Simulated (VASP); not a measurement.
# Ga4As4H11 in VASP: single point with PBE

Aim: the single point of Ga4As4H11 with PBE.

Everything below comes from runs of VASP 6.6.1. Logs are shortened: lines on timing, memory, paths and dates and some standing lists are left out, and cuts for length are marked.

## Step 1: The cell of the first run

The cell holds a wire or tube with vacuum around it, 38 atoms: a = 16.600 Å, b = 15.900 Å, c = 9.951 Å, α = 90.00°, β = 90.00°, γ = 90.00°.

## Step 2: Single point, PBE

Input file INCAR:

```
  PREC = Accurate
  ENCUT = 520
  EDIFF = 1E-6
  ISMEAR = 0
  SIGMA = 0.05
  LREAL = Auto
  LASPH = T
  NELM = 100
  ALGO = Normal
  ISIF = 2
  LWAVE = F
  LCHARG = T
  GGA = PE
  LVHAR = T
  NBANDS = 108
  KPAR = 2
  NCORE = 2
```

Input file KPOINTS:

```
regular mesh
0
Gamma
  1 1 6
```

Input file POSCAR:

```
Ga4As4H11
1.0
   16.6000000000      0.0000000000      0.0000000000
    0.0000000000     15.9000000000      0.0000000000
    0.0000000000      0.0000000000      9.9512979674
Ga As H
8 8 22
Direct
    0.5720687915      0.5000000000      0.0000000000
    0.4307709948      0.5000000000      0.3333333333
    0.3601220965      0.3722452710      0.0000000000
    0.6427176898      0.3722452710      0.3333333333
    0.5014198931      0.6277547290      0.6666666667
    0.3601220965      0.6277547290      0.0000000000
    0.6427176898      0.6277547290      0.3333333333
    0.5014198931      0.3722452710      0.6666666667
    0.6427176898      0.6277547290      0.0833333333
    0.5014198931      0.3722452710      0.4166666667
    0.3601220965      0.6277547290      0.7500000000
    0.6427176898      0.3722452710      0.0833333333
    0.5014198931      0.6277547290      0.4166666667
    0.3601220965      0.3722452710      0.7500000000
    0.4307709948      0.5000000000      0.0833333333
    0.5720687915      0.5000000000      0.7500000000
    0.5995529385      0.7058097481      0.0324187021
    0.7290471924      0.6277547290      0.0324187021
    0.4582551418      0.2941902519      0.3657520354
    0.3169573452      0.5496997100      0.6990853687
    0.3169573452      0.7058097481      0.6990853687
    0.3416017059      0.5000000000      0.3859227880
    0.5995529385      0.2941902519      0.0324187021
    0.7290471924      0.3722452710      0.0324187021
    0.4582551418      0.7058097481      0.3657520354
    0.3169573452      0.4503002900      0.6990853687
    0.3169573452      0.2941902519      0.6990853687
    0.2709528076      0.3722452710      0.0525894547
    0.4047067409      0.2916226526      0.0525894547
    0.6873023342      0.4528678893      0.3859227880
    0.6873023342      0.2916226526      0.3859227880
    0.5460045376      0.7083773474      0.7192561213
    0.2709528076      0.6277547290      0.0525894547
    0.4047067409      0.7083773474      0.0525894547
    0.6873023342      0.5471321107      0.3859227880
    0.6873023342      0.7083773474      0.3859227880
    0.5460045376      0.2916226526      0.7192561213
    0.6583982941      0.5000000000      0.6990853687
```

Potentials or basis: VASP PAW PBE potentials, release 64 (Ga_d, As, H).

On the command line:

```console
cat potpaw_PBE.64/Ga_d/POTCAR potpaw_PBE.64/As/POTCAR potpaw_PBE.64/H/POTCAR > POTCAR
mpirun -np 4 vasp_std > vasp.out
```

OUTCAR:

```text
PREC = Accurate
   ENCUT = 520
   EDIFF = 1E-6
   ISMEAR = 0
   LREAL = Auto
   LASPH = T
   NELM = 100
   ISIF = 2
   GGA = PE

 ion  position               nearest neighbor table
   1  0.572  0.500  0.000-   9 2.49  12 2.49  16 2.49  15 2.49
   2  0.431  0.500  0.333-  22 1.57  13 2.49  10 2.49  15 2.49
   3  0.360  0.372  0.000-  29 1.57  28 1.57  15 2.49  14 2.49
   4  0.643  0.372  0.333-  30 1.57  31 1.57  12 2.49  10 2.49
   5  0.501  0.628  0.667-  32 1.57  11 2.49  13 2.49  16 2.49
   6  0.360  0.628  0.000-  34 1.57  33 1.57  15 2.49  11 2.49
[... 8 lines left out ...]
  15  0.431  0.500  0.083-   3 2.49   6 2.49   2 2.49   1 2.49
  16  0.572  0.500  0.750-  38 1.52   1 2.49   8 2.49   5 2.49
  17  0.600  0.706  0.032-   9 1.52
  18  0.729  0.628  0.032-   9 1.52
  19  0.458  0.294  0.366-  10 1.52
  20  0.317  0.550  0.699-  11 1.52
  21  0.317  0.706  0.699-  11 1.52
  22  0.342  0.500  0.386-   2 1.57
[... 14 lines left out ...]
  37  0.546  0.292  0.719-   8 1.57
  38  0.658  0.500  0.699-  16 1.52

  LATTYP: Found a simple orthorhombic cell.
 ALAT       =     9.9512979674
 B/A-ratio  =     1.5977815208
 C/A-ratio  =     1.6681241034

  Lattice vectors:

 A1 = (   0.0000000000,   0.0000000000,  -9.9512979674)
 A2 = (   0.0000000000,  15.9000000000,   0.0000000000)
 A3 = (  16.6000000000,   0.0000000000,   0.0000000000)

Analysis of symmetry for initial positions (statically):
=====================================================================
 Subroutine PRICEL returns:
 Original cell was already a primitive cell.

 Routine SETGRP: Setting up the symmetry group for a
 simple orthorhombic supercell.

 Subroutine GETGRP returns: Found  2 space group operations
 (whereof  2 operations were pure point group operations)
 out of a pool of  8 trial point group operations.

The static configuration has the point symmetry C_1h.

Analysis of symmetry for dynamics (positions and initial velocities):
=====================================================================
 Subroutine PRICEL returns:
 Original cell was already a primitive cell.

 Routine SETGRP: Setting up the symmetry group for a
 simple orthorhombic supercell.

 Subroutine GETGRP returns: Found  2 space group operations
 (whereof  2 operations were pure point group operations)
 out of a pool of  8 trial point group operations.

The dynamic configuration has the point symmetry C_1h.

 Subroutine INISYM returns: Found  2 space group operations
 (whereof  2 operations are pure point group operations),
 and found     1 'primitive' translations

----------------------------------------------------------------------------------------

                                     Primitive cell

  volume of cell :    2626.5456

  direct lattice vectors                    reciprocal lattice vectors
    16.600000000  0.000000000  0.000000000     0.060240964  0.000000000  0.000000000
     0.000000000 15.900000000  0.000000000     0.000000000  0.062893082  0.000000000
     0.000000000  0.000000000  9.951297967     0.000000000  0.000000000  0.100489404

  length of vectors
    16.600000000 15.900000000  9.951297967     0.060240964  0.062893082  0.100489404

  position of ions in fractional coordinates (direct lattice)
     0.572068792  0.500000000  0.000000000
     0.430770995  0.500000000  0.333333333
     0.360122096  0.372245271  0.000000000
     0.642717690  0.372245271  0.333333333
     0.501419893  0.627754729  0.666666667
     0.360122096  0.627754729  0.000000000
[... 30 lines left out ...]
     0.546004538  0.291622653  0.719256121
     0.658398294  0.500000000  0.699085369

  ion indices of the primitive-cell ions
   primitive index   ion index
                 1           1
                 2           2
                 3           3
                 4           4
                 5           5
                 6           6
[... 30 lines left out ...]
                37          37
                38          38

----------------------------------------------------------------------------------------

 KPOINTS: regular mesh

Automatic generation of k-mesh.
 Grid dimensions read from file:
 generate k-points for:    1    1    6

 Generating k-lattice:

  Cartesian coordinates                     Fractional coordinates (reciprocal lattice)
     0.060240964  0.000000000  0.000000000     1.000000000  0.000000000  0.000000000
     0.000000000  0.062893082  0.000000000     0.000000000  1.000000000  0.000000000
     0.000000000  0.000000000  0.016748234     0.000000000  0.000000000  0.166666667

  Length of vectors
     0.060240964  0.062893082  0.016748234

  Shift w.r.t. Gamma in fractional coordinates (k-lattice)
     0.000000000  0.000000000  0.000000000

 Subroutine IBZKPT returns following result:
 ===========================================

 Found      4 irreducible k-points:

 Following reciprocal coordinates:
            Coordinates               Weight
  0.000000  0.000000  0.000000      1.000000
  0.000000  0.000000  0.166667      2.000000
  0.000000  0.000000  0.333333      2.000000
  0.000000  0.000000  0.500000      1.000000
   k-points           NKPTS =      4   k-points in BZ     NKDIM =      4   number of bands    NBANDS=    108
   number of dos      NEDOS =    301   number of ions     NIONS =     38
   total plane-waves  NPLWV = ******
   dimension x,y,z NGX =   126 NGY =  120 NGZ =   80
   dimension x,y,z NGXF=   252 NGYF=  240 NGZF=  160
   ions per type =               8   8  22
   NGX,Y,Z   is equivalent  to a cutoff of  12.62, 12.55, 13.36 a.u.
   NGXF,Y,Z  is equivalent  to a cutoff of  25.24, 25.09, 26.73 a.u.
 SYSTEM =  unknown system
   PREC   = accura    normal or accurate (medium, high low for compatibility)
   ISTART =      0    job   : 0-new  1-cont  2-samecut
   ICHARG =      2    charge: 1-file 2-atom 10-const
   ISPIN  =      1    spin polarized calculation?
   LNONCOLLINEAR =      F non collinear calculations
   LSORBIT =      F    spin-orbit coupling
   LASPH  =      T    aspherical Exc in radial PAW
   ENCUT  =  520.0 eV  38.22 Ry    6.18 a.u.  30.86 29.56 18.50*2*pi/ulx,y,z
   NELM   =    100;   NELMIN=  2; NELMDL= -5     # of ELM steps
   EDIFF  = 0.1E-05   stopping-criterion for ELM
   LREAL  =      T    real-space projection
   EDIFFG = 0.1E-04   stopping-criterion for IOM
   NSW    =      0    number of steps for IOM
   IBRION =     -1    ionic relax: 0-MD 1-quasi-New 2-CG
   NFREE  =      0    steps in history (QN), initial steepest desc. (CG)
   ISIF   =      2    stress and relaxation
   ISYM   =      2    0-nonsym 1-usesym 2-fastsym
   POTIM  = 0.5000    time-step for ionic-motion
   TEBEG  =    0.0;   TEEND  =   0.0 temperature during run
   PSTRESS=    0.0 pullay stress
   NELECT =     166.0000    total number of electrons
   NUPDOWN=      -1.0000    fix difference up-down
   EMIN   =  10.00;   EMAX   =-10.00  energy-range for DOS
   EFERMI =   0.00;   METHOD = LEGACY
   ISMEAR =     0;   SIGMA  =   0.05  broadening in eV -4-tet -1-fermi 0-gaus
   EFERMI_NEDOS =   21; number of points for ismear=-14 and -15
   IALGO  =     38    algorithm
   IMIX   =      4    mixing-type and parameters
     AMIX     =   0.40;   BMIX     =  1.00
     AMIX_MAG =   1.60;   BMIX_MAG =  1.00
  volume/ion in A,a.u.               =      69.12       466.44
  Fermi-wavevector in a.u.,A,eV,Ry     =   0.652103  1.232295  5.785710  0.425238
  Thomas-Fermi vector in A             =   1.721915
   LORBIT       =      0    0 simple, 1 ext, 2 COOP (PROOUT), +10 PAW based schemes
   GGA     = PE    functional components
   LHFCALC =     F    Hartree Fock is set to
   AEXX    =    0.0000 exact exchange contribution
   IVDW    =     0    specifies the selected vdW correction
   LEPSILON=     F    determine dielectric tensor
   LRPA    =     F    only Hartree local field effects (RPA)
 non-spin polarized calculation
 Gauss-broadening in eV      SIGMA  =   0.05
  energy-cutoff  :      520.00
  volume of cell :     2626.55
 maximum number of plane-waves:     70739
 NGX is ok and might be reduce to   126

 number of electron     165.9999995 magnetization

 Free energy of the ion-electron system (eV)
  ---------------------------------------------------
  ext. energy  EPLUGINS =         0.00000000
  ---------------------------------------------------
  free energy    TOTEN  =      -131.75633427 eV

  energy without entropy =     -131.75633427  energy(sigma->0) =     -131.75633427

 E-fermi :  -3.8559     XC(G=0):  -2.4739

 val. band max:       -4.1394312067   @ k =   0.0000   0.0000   0.0000
 cond. band min:      -1.3475961876   @ k =   0.0000   0.0000   0.5000
 fundamental gap:      2.7918350192
 Fermi energy:        -3.8559461710

 k-point     1 :       0.0000    0.0000    0.0000
  band No.  band energies     occupation
      1     -18.4679      2.00000
      2     -18.4616      2.00000
      3     -18.4181      2.00000
      4     -18.3812      2.00000
      5     -18.3580      2.00000
      6     -18.1512      2.00000
[... 87 lines left out ...]
     94       0.1311      0.00000
     95       0.1343      0.00000

 k-point     2 :       0.0000    0.0000    0.1667
  band No.  band energies     occupation
      1     -18.4679      2.00000
      2     -18.4616      2.00000
      3     -18.4181      2.00000
      4     -18.3812      2.00000
      5     -18.3580      2.00000
      6     -18.1512      2.00000
[... 87 lines left out ...]
     94       0.0545      0.00000
     95       0.2260      0.00000

 k-point     3 :       0.0000    0.0000    0.3333
  band No.  band energies     occupation
      1     -18.4679      2.00000
      2     -18.4616      2.00000
      3     -18.4181      2.00000
      4     -18.3812      2.00000
      5     -18.3580      2.00000
      6     -18.1513      2.00000
[... 87 lines left out ...]
     94      -0.0480      0.00000
     95       0.1357      0.00000

 k-point     4 :       0.0000    0.0000    0.5000
  band No.  band energies     occupation
      1     -18.4679      2.00000
      2     -18.4616      2.00000
      3     -18.4181      2.00000
      4     -18.3812      2.00000
      5     -18.3580      2.00000
      6     -18.1513      2.00000
[... 87 lines left out ...]
     94      -0.0995      0.00000
     95       0.1088      0.00000
 [bands above 95 left out]

------------------------ aborting loop because EDIFF is reached ----------------------------------------

  FORCE on cell =-STRESS in cart. coord.  units (eV):
  Direction    XX          YY          ZZ          XY          YZ          ZX
  --------------------------------------------------------------------------------------
  -------------------------------------------------------------------------------------
  Total       -1.9813626      3.2469727      1.1072867      0.0000000      0.0000000      0.0650896
  in kB       -1.2086195      1.9806342      0.6754384      0.0000000      0.0000000      0.0397043
  external PRESSURE =       0.4824844 kB  Pullay stress =       0.0000000 kB

 VOLUME and BASIS-vectors are now :
 -----------------------------------------------------------------------------
  energy-cutoff  :      520.00
  volume of cell :     2626.55
      direct lattice vectors                 reciprocal lattice vectors
    16.600000000  0.000000000  0.000000000     0.060240964  0.000000000  0.000000000
     0.000000000 15.900000000  0.000000000     0.000000000  0.062893082  0.000000000
     0.000000000  0.000000000  9.951297967     0.000000000  0.000000000  0.100489404

 POSITION                                       TOTAL-FORCE (eV/Angst)
 -----------------------------------------------------------------------------------
      9.49634      7.95000      0.00000        -0.484273     -0.000000     -0.254763
      7.15080      7.95000      3.31710        -0.524983     -0.000000      0.008438
      5.97803      5.91870      0.00000        -0.332710     -0.323564      0.783570
     10.66911      5.91870      3.31710         0.605836     -0.673452      0.825258
      8.32357      9.98130      6.63420         0.327624      0.503278     -0.346661
      5.97803      9.98130      0.00000        -0.332710      0.323564      0.783570
[... 30 lines left out ...]
      9.06368      4.63680      7.15753        -0.130903     -0.004870      0.093898
     10.92941      7.95000      6.95681        -0.010957     -0.000000     -0.134581
 -----------------------------------------------------------------------------------
    total drift:                               -0.005682      0.000000      0.012130

  FREE ENERGIE OF THE ION-ELECTRON SYSTEM (eV)
  ---------------------------------------------------
  free  energy   TOTEN  =      -131.7563342666 eV

  energy  without entropy=     -131.7563342666  energy(sigma->0) =     -131.75633427
```

Wall time 17 min (4 MPI ranks of Oxide Virtual Turin-like, shared host); peak memory 1.3 GiB.

What came out:

* Free energy: -131.7563 eV
* Largest force: 1.225 eV/Å
* Band gap on the k mesh: 2.79 eV

Forces in eV/Å, atoms in the order of the input:
```
Ga  -0.484  0.000 -0.255
Ga  -0.525  0.000  0.008
Ga  -0.333 -0.324  0.784
Ga   0.606 -0.673  0.825
Ga   0.328  0.503 -0.347
Ga  -0.333  0.324  0.784
Ga   0.606  0.673  0.825
Ga   0.328 -0.503 -0.347
As  -0.334 -0.548  0.587
As   0.415  0.641 -0.179
As   0.787  0.015  0.603
As  -0.334  0.548  0.587
As   0.415 -0.641 -0.179
As   0.787 -0.015  0.603
As   0.313  0.000 -0.580
As  -0.771  0.000 -0.005
H    0.321 -0.064 -0.301
H   -0.104  0.357 -0.197
H   -0.127  0.021  0.026
H   -0.298  0.403 -0.278
H   -0.150 -0.253 -0.236
H   -0.090  0.000 -0.023
H    0.321  0.064 -0.301
H   -0.104 -0.357 -0.197
H   -0.127 -0.021  0.026
H   -0.298 -0.403 -0.278
H   -0.150  0.253 -0.236
H   -0.080  0.245 -0.155
H    0.286 -0.067 -0.263
H   -0.265 -0.383 -0.260
H   -0.139 -0.348 -0.210
H   -0.131  0.005  0.094
H   -0.080 -0.245 -0.155
H    0.286  0.067 -0.263
H   -0.265  0.383 -0.260
H   -0.139  0.348 -0.210
H   -0.131 -0.005  0.094
H   -0.011  0.000 -0.135
```

Levels at points of the mesh, in eV from the valence-band top:
```csv
k point,band 79,band 80,band 81,band 82,band 83,band 84,band 85,band 86,band 87,band 88
"(0.00, 0.00, 0.00)",-0.77,-0.56,-0.53,-0.37,0.00,2.80,3.00,3.22,3.45,3.46
"(0.00, 0.00, 0.50)",-0.82,-0.74,-0.54,-0.48,0.00,2.79,2.88,3.00,3.11,3.37
```
